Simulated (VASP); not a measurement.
# BN (a cell with a defect) in VASP: a series of runs

The runs below take BN (a cell with a defect) through single point, with PBE.

All numbers are computed with VASP 6.6.1; they aren't measurements. Logs are shortened: lines on timing, memory, paths and dates and some standing lists are left out, and cuts for length are marked.

## 1. The cell of the first run

The cell holds a defect, 126 atoms: a = 9.953 Å, b = 9.953 Å, c = 12.991 Å, α = 90.00°, β = 90.00°, γ = 120.00°.

## 2. Single point, PBE, collinear spin

Contents of INCAR:

```
PREC = Accurate ; ENCUT = 520
EDIFF = 1E-6 ; ISMEAR = 0
SIGMA = 0.01 ; LREAL = Auto
LASPH = T ; NELM = 150
ALGO = Normal ; ISIF = 2
LWAVE = F ; LCHARG = F
ISPIN = 2 ; MAGMOM = 0 0 0 0 0 0 0 0 0 0.01 0 0 0 0 0 0 0 0 0 0 0 0 0 0 0 0 0 0 0 0 0 0 0 0 0 0 0 0 0 0 0.01 0 0 0 0 0 0 0 0 0 0 0 0 0 0 0 0 0 0 0 0 0 0 0 0 0 0 0 0 0 0 0.02 0 0 0 0 0 0 0 0 0 0 0 0 0 0 0.26 0 0 0 0.02 0 0 0 0 0 0 0 0 0 0 0 0.27 0 0 0 0.01 0 0 0 0 0 0 0 0 0 0 0 0.02 0 0 0 0.02 0 0 0
LORBIT = 11 ; NUPDOWN = 1.0
GGA = PE ; NBANDS = 325
NELECT = 505.0 ; LUSENCCL = F
```

Contents of KPOINTS:

```
Automatic mesh
0
Gamma
  1 1 1
  0.25 0.25 0.25
```

Contents of POSCAR:

```
BN
1.0
    9.9533750500     -0.0000000029      0.0000000000
   -4.9766875225      8.6198756414      0.0000000000
    0.0000000000      0.0000000000     12.9909657500
B N
63 63
Direct
    0.0841779463      0.1668956716      0.1257801112
    0.1627125926      0.0746378207      0.3746098002
    0.0840797352      0.1670126126      0.6234510623
    0.1670499500      0.0835362850      0.8746963683
    0.0843262942      0.4169493941      0.1267109316
    0.1878113081      0.3294584462      0.3745264348
[... 118 lines left out ...]
    0.8337474034      0.9168261775      0.8746284999
    0.9173101213      0.8336055230      0.6235630520
```

Potentials or basis: VASP PAW PBE potentials, release 64 (B, N).

On the command line:

```console
$ cat potpaw_PBE.64/B/POTCAR potpaw_PBE.64/N/POTCAR > POTCAR
$ mpirun -np 1 vasp_std > vasp.out
```

OUTCAR:

```text
PREC = Accurate
   ENCUT = 520
   EDIFF = 1E-6
   ISMEAR = 0
   LREAL = Auto
   LASPH = T
   NELM = 150
   ISIF = 2
   ISPIN = 2
   LORBIT = 11
   NUPDOWN = 1.0
   GGA = PE
   NELECT = 505.0

 ion  position               nearest neighbor table
   1  0.084  0.167  0.126-  69 1.44  65 1.44 112 1.44
   2  0.163  0.075  0.375-  76 1.42  64 1.43  80 1.43
   3  0.084  0.167  0.623-  71 1.44  67 1.44 114 1.44
   4  0.167  0.084  0.875-  66 1.44  82 1.44  78 1.44
   5  0.084  0.417  0.127-  73 1.44  69 1.44 116 1.44
   6  0.188  0.329  0.375-  64 1.44  68 1.50  22 2.04
[... 78 lines left out ...]
  85  0.334  0.417  0.875-  24 1.44   8 1.44  27 1.44
  86  0.417  0.334  0.624-  19 1.44  38 1.44  23 1.44
  87  0.340  0.672  0.374-  29 1.39  10 1.40
  88  0.417  0.583  0.127-  21 1.43  25 1.43  40 1.44
  89  0.334  0.667  0.875-  27 1.44  12 1.44  31 1.44
  90  0.417  0.584  0.622-  23 1.43  26 1.43  42 1.44
  91  0.333  0.917  0.375-  18 1.43  14 1.44  29 1.46
  92  0.417  0.834  0.127-  28 1.43  44 1.44  25 1.44
  93  0.334  0.917  0.875-  31 1.44  16 1.44  20 1.44
  94  0.417  0.834  0.623-  30 1.43  46 1.44  26 1.44
  95  0.583  0.169  0.375-  37 1.43  18 1.44  33 1.45
  96  0.667  0.084  0.125-  32 1.44  48 1.44  44 1.44
  97  0.584  0.167  0.875-  35 1.44  20 1.44  39 1.44
  98  0.667  0.084  0.624-  34 1.44  50 1.44  46 1.44
  99  0.567  0.413  0.375-  41 1.46  37 1.49  22 1.50
 100  0.667  0.334  0.125-  52 1.44  32 1.44  36 1.44
 101  0.584  0.417  0.875-  39 1.44  24 1.44  43 1.44
 102  0.667  0.334  0.624-  54 1.44  34 1.44  38 1.44
 103  0.583  0.672  0.375-  45 1.39  41 1.40
 104  0.667  0.583  0.127-  36 1.44  56 1.44  40 1.44
 105  0.584  0.667  0.875-  43 1.44  47 1.44  27 1.44
 106  0.667  0.584  0.623-  38 1.44  58 1.44  42 1.44
 107  0.587  0.923  0.375-  33 1.42  45 1.44  29 1.44
 108  0.667  0.834  0.127-  60 1.43  44 1.44  40 1.44
 109  0.584  0.917  0.875-  47 1.44  35 1.44  31 1.44
[... 15 lines left out ...]
 125  0.834  0.917  0.875-  63 1.44  51 1.44  47 1.44
 126  0.917  0.834  0.624-  15 1.44  62 1.44  58 1.44

  LATTYP: Found a hexagonal cell.
 ALAT       =     9.9533750500
 C/A-ratio  =     1.3051819795

  Lattice vectors:

 A1 = (   9.9533750500,  -0.0000000029,   0.0000000000)
 A2 = (  -4.9766875225,   8.6198756414,   0.0000000000)
 A3 = (   0.0000000000,   0.0000000000,  12.9909657500)

Analysis of symmetry for initial positions (statically):
=====================================================================
 Subroutine PRICEL returns:
 Original cell was already a primitive cell.

 Routine SETGRP: Setting up the symmetry group for a
 hexagonal supercell.

 Subroutine GETGRP returns: Found  1 space group operations
 (whereof  1 operations were pure point group operations)
 out of a pool of 24 trial point group operations.

The static configuration has the point symmetry C_1 .

Analysis of symmetry for dynamics (positions and initial velocities):
=====================================================================
 Subroutine PRICEL returns:
 Original cell was already a primitive cell.

 Routine SETGRP: Setting up the symmetry group for a
 hexagonal supercell.

 Subroutine GETGRP returns: Found  1 space group operations
 (whereof  1 operations were pure point group operations)
 out of a pool of 24 trial point group operations.

The dynamic configuration has the point symmetry C_1 .

Analysis of structural, dynamic, and magnetic symmetry:
=====================================================================
 Subroutine PRICEL returns:
 Original cell was already a primitive cell.

 Routine SETGRP: Setting up the symmetry group for a
 hexagonal supercell.

 Subroutine GETGRP returns: Found  1 space group operations
 (whereof  1 operations were pure point group operations)
 out of a pool of 24 trial point group operations.

The overall configuration has the point symmetry C_1 .

[... 148 lines left out ...]
                 1           1
                 2           2
                 3           3
                 4           4
                 5           5
                 6           6
[... 70 lines left out ...]
                77          77
                78          78
   k-points           NKPTS =      6   k-points in BZ     NKDIM =      6   number of bands    NBANDS=    325
   number of dos      NEDOS =    301   number of ions     NIONS =    126
   total plane-waves  NPLWV = 627200
   dimension x,y,z NGX =    80 NGY =   80 NGZ =   98
   dimension x,y,z NGXF=   160 NGYF=  160 NGZF=  196
   ions per type =              63  63
   NGX,Y,Z   is equivalent  to a cutoff of  13.36, 13.36, 12.54 a.u.
   NGXF,Y,Z  is equivalent  to a cutoff of  26.72, 26.72, 25.08 a.u.
 SYSTEM =  unknown system
   PREC   = accura    normal or accurate (medium, high low for compatibility)
   ISTART =      0    job   : 0-new  1-cont  2-samecut
   ICHARG =      2    charge: 1-file 2-atom 10-const
   ISPIN  =      2    spin polarized calculation?
   LNONCOLLINEAR =      F non collinear calculations
   LSORBIT =      F    spin-orbit coupling
   LASPH  =      T    aspherical Exc in radial PAW
   ENCUT  =  520.0 eV  38.22 Ry    6.18 a.u.  18.51 18.51 24.15*2*pi/ulx,y,z
   NELM   =    150;   NELMIN=  2; NELMDL= -5     # of ELM steps
   EDIFF  = 0.1E-05   stopping-criterion for ELM
   LREAL  =      T    real-space projection
   EDIFFG = 0.1E-04   stopping-criterion for IOM
   NSW    =      0    number of steps for IOM
   IBRION =     -1    ionic relax: 0-MD 1-quasi-New 2-CG
   NFREE  =      0    steps in history (QN), initial steepest desc. (CG)
   ISIF   =      2    stress and relaxation
   ISYM   =      2    0-nonsym 1-usesym 2-fastsym
   POTIM  = 0.5000    time-step for ionic-motion
   TEBEG  =    0.0;   TEEND  =   0.0 temperature during run
   PSTRESS=    0.0 pullay stress
   NELECT =     505.0000    total number of electrons
   NUPDOWN=       1.0000    fix difference up-down
   EMIN   =  10.00;   EMAX   =-10.00  energy-range for DOS
   EFERMI =   0.00;   METHOD = LEGACY
   ISMEAR =     0;   SIGMA  =   0.01  broadening in eV -4-tet -1-fermi 0-gaus
   EFERMI_NEDOS =   21; number of points for ismear=-14 and -15
   IALGO  =     38    algorithm
   IMIX   =      4    mixing-type and parameters
     AMIX     =   0.40;   BMIX     =  1.00
     AMIX_MAG =   1.60;   BMIX_MAG =  1.00
  volume/ion in A,a.u.               =       8.85        59.70
  Fermi-wavevector in a.u.,A,eV,Ry     =   1.257383  2.376110 21.510985  1.581013
  Thomas-Fermi vector in A             =   2.391045
   LORBIT       =     11    0 simple, 1 ext, 2 COOP (PROOUT), +10 PAW based schemes
   GGA     = PE    functional components
   LHFCALC =     F    Hartree Fock is set to
   AEXX    =    0.0000 exact exchange contribution
   IVDW    =     0    specifies the selected vdW correction
   LEPSILON=     F    determine dielectric tensor
   LRPA    =     F    only Hartree local field effects (RPA)
 spin polarized calculation
 Gauss-broadening in eV      SIGMA  =   0.01
  energy-cutoff  :      520.00
  volume of cell :     1114.58
 maximum number of plane-waves:     29993
 NGX is ok and might be reduce to    80

 number of electron     504.9999999 magnetization       1.0001121

 Free energy of the ion-electron system (eV)
  ---------------------------------------------------
  ext. energy  EPLUGINS =         0.00000000
  ---------------------------------------------------
  free energy    TOTEN  =     -1094.30097405 eV

  energy without entropy =    -1094.30097405  energy(sigma->0) =    -1094.30097405

 E-fermi :   3.3443     XC(G=0): -10.2045

 val. band max:        3.9616997583   @ k =   0.2500   0.5000   0.2500
 cond. band min:       5.1059694827   @ k =   0.5000   0.2500   0.2500
 fundamental gap:      1.1442697244
 Fermi energy:         4.0608591082

 spin component 1

 k-point     1 :       0.2500    0.2500    0.2500
  band No.  band energies     occupation
      1     -15.5528      1.00000
      2     -15.2624      1.00000
      3     -15.2551      1.00000
      4     -15.2479      1.00000
      5     -15.2118      1.00000
      6     -14.9759      1.00000
[... 1591 lines left out ...]
    263       7.3133      0.00000
    264       7.4500      0.00000
 Fermi energy:         3.3443326993

 spin component 2

 k-point     1 :       0.2500    0.2500    0.2500
  band No.  band energies     occupation
      1     -15.5528      1.00000
      2     -15.2623      1.00000
      3     -15.2551      1.00000
      4     -15.2479      1.00000
      5     -15.2118      1.00000
      6     -14.9757      1.00000
[... 1591 lines left out ...]
    263       7.3138      0.00000
    264       7.4497      0.00000
 [bands above 264 left out]

------------------------ aborting loop because EDIFF is reached ----------------------------------------

  FORCE on cell =-STRESS in cart. coord.  units (eV):
  Direction    XX          YY          ZZ          XY          YZ          ZX
  --------------------------------------------------------------------------------------
  -------------------------------------------------------------------------------------
  Total       52.9509802     84.8745782     31.4117364     -0.3386407     -0.0006176      0.0003527
  in kB       76.1152677    122.0043749     45.1533233     -0.4867847     -0.0008877      0.0005070
  external PRESSURE =      81.0909886 kB  Pullay stress =       0.0000000 kB

 VOLUME and BASIS-vectors are now :
 -----------------------------------------------------------------------------
  energy-cutoff  :      520.00
  volume of cell :     1114.58
      direct lattice vectors                 reciprocal lattice vectors
     9.953375050 -0.000000003  0.000000000     0.100468434  0.058005477 -0.000000000
    -4.976687522  8.619875641  0.000000000     0.000000000  0.116010954 -0.000000000
     0.000000000  0.000000000 12.990965750    -0.000000000 -0.000000000  0.076976571

 POSITION                                       TOTAL-FORCE (eV/Angst)
 -----------------------------------------------------------------------------------
      0.00727      1.43862      1.63401        -0.022255      0.014371     -0.001565
      1.24809      0.64337      4.86654         0.023127     -0.028263     -0.000275
      0.00571      1.43963      8.09923        -0.022200      0.014540     -0.000047
      1.24698      0.72007     11.36315         0.022664     -0.013719     -0.002477
     -1.23570      3.59405      1.64610        -0.022926      0.014862     -0.000506
      0.22974      2.83989      4.86546         0.044093      0.046743      0.006505
[... 118 lines left out ...]
      3.73584      7.90293     11.36227        -0.022321      0.013683     -0.000078
      4.98174      7.18558      8.10069         0.024335     -0.015503     -0.001624
 -----------------------------------------------------------------------------------
    total drift:                               -0.015277     -0.005642     -0.013817

  FREE ENERGIE OF THE ION-ELECTRON SYSTEM (eV)
  ---------------------------------------------------
  free  energy   TOTEN  =     -1094.3009740473 eV

  energy  without entropy=    -1094.3009740473  energy(sigma->0) =    -1094.30097405

 total charge

# of ion       s       p       d       tot
------------------------------------------
    1        0.755   1.453   0.000   2.207
    2        0.770   1.473   0.000   2.244
    3        0.755   1.453   0.000   2.207
    4        0.754   1.452   0.000   2.207
    5        0.754   1.452   0.000   2.207
    6        0.703   1.192   0.000   1.895
[... 118 lines left out ...]
  125        1.229   2.816   0.000   4.046
  126        1.229   2.816   0.000   4.045
--------------------------------------------------
tot        124.827 267.400   0.000 392.227

 magnetization (x)

# of ion       s       p       d       tot
------------------------------------------
    1       -0.000  -0.000   0.000  -0.000
    2       -0.000  -0.000   0.000  -0.000
    3       -0.000  -0.000   0.000  -0.000
    4       -0.000  -0.000   0.000  -0.000
    5       -0.000  -0.000   0.000  -0.000
    6       -0.000   0.000   0.000   0.000
[... 118 lines left out ...]
  125       -0.000  -0.000   0.000  -0.000
  126       -0.000  -0.000   0.000  -0.000
--------------------------------------------------
tot          0.104   0.688   0.000   0.792
```

Run time: 9.3 min. Hardware: 1 × NVIDIA H100 80GB with 1 thread of AMD EPYC 7R13 (Zen 3), shared host; peak memory 3.8 GiB.

What came out:

| Item | Value |
| --- | --- |
| Free energy | -1094.3010 eV |
| Largest force | 0.065 eV/Å |
| Net moment | 1.00 μB per cell |
| Site moments | B -0.00, +0.00, +0.01, -0.01 (each value once); N +0.00, -0.00, +0.01, +0.02, +0.34 (each value once) μB |
| Valence electrons inside the program's atomic spheres | B 2.21, 2.24, 1.90, 2.17, 2.20, 1.89, 2.09 (each value once); N 4.04, 3.95, 4.05, 4.00, 3.88, 4.03, 3.98 (each value once) |

Forces in eV/Å, atoms in the order of the input:
```
B   -0.022  0.014 -0.002
B    0.023 -0.028  0.000
B   -0.022  0.015  0.000
B    0.023 -0.014 -0.002
B   -0.023  0.015 -0.001
B    0.044  0.047  0.007
B   -0.022  0.015 -0.003
B    0.023 -0.014 -0.003
B   -0.024  0.014 -0.001
B   -0.020 -0.005  0.002
B   -0.023  0.014 -0.001
B    0.023 -0.014  0.000
B   -0.022  0.013  0.000
B    0.004 -0.012  0.000
B   -0.023  0.014  0.002
B    0.023 -0.014 -0.001
B   -0.021  0.015 -0.001
B    0.009 -0.016  0.003
B   -0.021  0.016  0.002
B    0.022 -0.014 -0.001
B   -0.022  0.014 -0.001
B   -0.021  0.033 -0.006
B   -0.022  0.017  0.000
B    0.022 -0.014 -0.001
B   -0.022  0.014 -0.001
B   -0.021  0.015 -0.003
B    0.022 -0.014  0.001
B   -0.023  0.012  0.000
B    0.036 -0.006  0.000
B   -0.022  0.013 -0.001
B    0.022 -0.013  0.000
B   -0.024  0.016  0.000
B   -0.010 -0.002  0.001
B   -0.023  0.017  0.002
B    0.022 -0.013 -0.001
B   -0.023  0.013  0.002
B    0.016  0.032  0.001
B   -0.022  0.015  0.000
B    0.023 -0.014 -0.001
B   -0.022  0.014 -0.002
B    0.043 -0.004  0.000
B   -0.023  0.015  0.000
B    0.023 -0.014  0.001
B   -0.022  0.015  0.002
B   -0.016  0.001  0.000
B   -0.021  0.015 -0.002
B    0.023 -0.013  0.000
B   -0.025  0.013 -0.001
B   -0.001  0.014 -0.005
B   -0.023  0.014 -0.001
B    0.022 -0.014 -0.002
B   -0.023  0.016  0.001
B    0.006  0.018  0.000
B   -0.022  0.017 -0.001
B    0.022 -0.015 -0.002
B   -0.022  0.013  0.002
B    0.009  0.034  0.000
B   -0.022  0.014  0.001
B    0.023 -0.015 -0.001
B   -0.025  0.015  0.001
B    0.005 -0.027  0.000
B   -0.024  0.016  0.001
B    0.022 -0.014 -0.001
N   -0.009 -0.016  0.003
N    0.019 -0.013  0.003
N   -0.022  0.014  0.001
N    0.020 -0.013 -0.002
N   -0.011  0.007 -0.002
N    0.021 -0.017  0.002
N   -0.022  0.014  0.002
N    0.021 -0.015 -0.001
N    0.000 -0.033  0.001
N    0.023 -0.015  0.000
N   -0.023  0.014  0.001
N    0.023 -0.016 -0.002
N    0.021  0.015  0.001
N    0.024 -0.015  0.000
N   -0.022  0.014  0.000
N    0.024 -0.015  0.001
N    0.001  0.013 -0.001
N    0.023 -0.013  0.001
N   -0.023  0.014 -0.001
N    0.022 -0.015 -0.001
N    0.022 -0.013  0.001
N   -0.023  0.013  0.001
N    0.021 -0.016  0.001
N    0.014  0.006  0.002
N    0.024 -0.015  0.000
N   -0.023  0.013  0.001
N    0.022 -0.015 -0.002
N    0.005  0.009 -0.002
N    0.023 -0.014  0.001
N   -0.023  0.014  0.000
N    0.023 -0.015 -0.002
N    0.005 -0.006 -0.002
N    0.027 -0.017 -0.001
N   -0.023  0.014  0.000
N    0.029 -0.017  0.001
N   -0.017 -0.020  0.001
N    0.020 -0.015 -0.002
N   -0.023  0.014 -0.001
N    0.022 -0.016  0.002
N   -0.063 -0.009  0.001
N    0.020 -0.012  0.001
N   -0.023  0.013  0.001
N    0.021 -0.013 -0.002
N   -0.039  0.010  0.000
N    0.022 -0.015  0.000
N   -0.023  0.014  0.000
N    0.023 -0.015 -0.001
N   -0.012  0.023  0.004
N    0.023 -0.016  0.000
N   -0.022  0.014  0.001
N    0.022 -0.016  0.001
N   -0.017 -0.018  0.000
N    0.021 -0.016  0.001
N   -0.023  0.014  0.000
N    0.022 -0.015 -0.001
N   -0.009 -0.037 -0.002
N    0.020 -0.014 -0.003
N   -0.023  0.014  0.000
N    0.022 -0.015  0.003
N    0.006 -0.012  0.002
N    0.024 -0.015  0.001
N   -0.022  0.014  0.000
N    0.024 -0.016 -0.002
```

Caveat: the k points lie up to 0.36 Å⁻¹ apart; the cell carries a net charge on a neutralising background, which shifts energy and pressure; the cell is charged against a uniform background, so pressure and absolute levels hang on convention; the total moment is fixed, so each spin has its own Fermi level and the state may be an excited one.

(Part 1 of 2 ends here.)
